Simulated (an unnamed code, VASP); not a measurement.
## C in VASP and in the unnamed code

The input INCAR:

```
PREC = Accurate
ENCUT = 520
EDIFF = 1E-7
ISMEAR = 0
SIGMA = 0.05
LREAL = False
LASPH = True
NELM = 100
ALGO = Normal
ISIF = 2
LWAVE = False
LCHARG = True
GGA = CA
LELF = True
LVHAR = True
NBANDS = 36
```

Contents of KPOINTS:

```
Automatic mesh
0
Gamma
  12 12 2
```

The input POSCAR:

```
C
1.0
    2.3758000000      0.0000000000      0.0000000000
   -1.1879000000      2.0575031543      0.0000000000
    0.0000000000      0.0000000000     12.9064000000
C
12
Direct
    0.0000000000      0.0000000000      0.1868599868
    0.0000000000      0.0000000000      0.6868599868
    0.0000000000      0.0000000000      0.3131400132
    0.0000000000      0.0000000000      0.8131400132
    0.3333333333      0.6666666667      0.5207718743
    0.6666666667      0.3333333333      0.0207718743
    0.3333333333      0.6666666667      0.9792281257
    0.6666666667      0.3333333333      0.4792281257
    0.3333333333      0.6666666667      0.6450609412
    0.6666666667      0.3333333333      0.1450609412
    0.3333333333      0.6666666667      0.8549390588
    0.6666666667      0.3333333333      0.3549390588
```

Input for the unnamed code:

```yaml
crystal:
  lattice:
    - [2.3758, 0.0, 0.0]
    - [-1.1879, 2.0575031543, 0.0]
    - [0.0, 0.0, 12.9064]
  atoms:
    - { symbol: C, position: [0.0, 0.0, 0.1868599868] }
    - { symbol: C, position: [0.0, 0.0, 0.6868599868] }
    - { symbol: C, position: [0.0, 0.0, 0.3131400132] }
    - { symbol: C, position: [0.0, 0.0, 0.8131400132] }
    - { symbol: C, position: [0.3333333333, 0.6666666667, 0.5207718743] }
    - { symbol: C, position: [0.6666666667, 0.3333333333, 0.0207718743] }
    - { symbol: C, position: [0.3333333333, 0.6666666667, 0.9792281257] }
    - { symbol: C, position: [0.6666666667, 0.3333333333, 0.4792281257] }
    - { symbol: C, position: [0.3333333333, 0.6666666667, 0.6450609412] }
    - { symbol: C, position: [0.6666666667, 0.3333333333, 0.1450609412] }
    - { symbol: C, position: [0.3333333333, 0.6666666667, 0.8549390588] }
    - { symbol: C, position: [0.6666666667, 0.3333333333, 0.3549390588] }
basis:
  ecutwfc: 520.0
kpoints:
  mp_grid: { grid: [12, 12, 2] }
hamiltonian:
  xc: lda
  pseudopotentials: { kind: paw, paw: { folder: soft_1 } }
scf:
  occupations: { method: gaussian, width: 0.05 }
output:
  forces: true
  stress: true
  eigenvalues: true
```

Alike in both runs: task single point; functional LDA; k mesh 12 × 12 × 2; occupations gaussian, width 0.05 eV; no spin polarisation.

|  | VASP | unnamed code |
| --- | --- | --- |
| version | VASP 6.6.1 | unnamed code |
| potentials or method | VASP PAW LDA potentials, release 64 (C), cutoff 520 eV | scalar-relativistic, plane waves, PAW |
| valence electrons in the cell | 48 | 48 |

The unnamed code gave:

- gap on the k mesh at the Fermi level (eV): 2.98
- least direct gap on the mesh (eV): 2.98
- rms of the force components (eV/Å): 0.103

Which values does VASP return?

gap on the k mesh at the Fermi level (eV): 2.98; least direct gap on the mesh (eV): 2.98; rms of the force components (eV/Å): 0.123.

LDA's correlation is that of Perdew and Zunger in VASP and of Perdew and Wang (1992) in the unnamed code. Atom by atom the forces differ by 0.021 eV/Å (rms over components).

Run times:

- unnamed code: 5.9 s of wall time on 2 threads of an Arm Neoverse N1, started by `dft run input.yaml --threads 2 --pin off --max-ram 4096MiB --backend cpu --events-out ev --progress --plain --runs-dir out`.

Each time is that of a single run on a shared host, so it is rough. A run may also have computed things that aren't shown. The unnamed code was a development build.
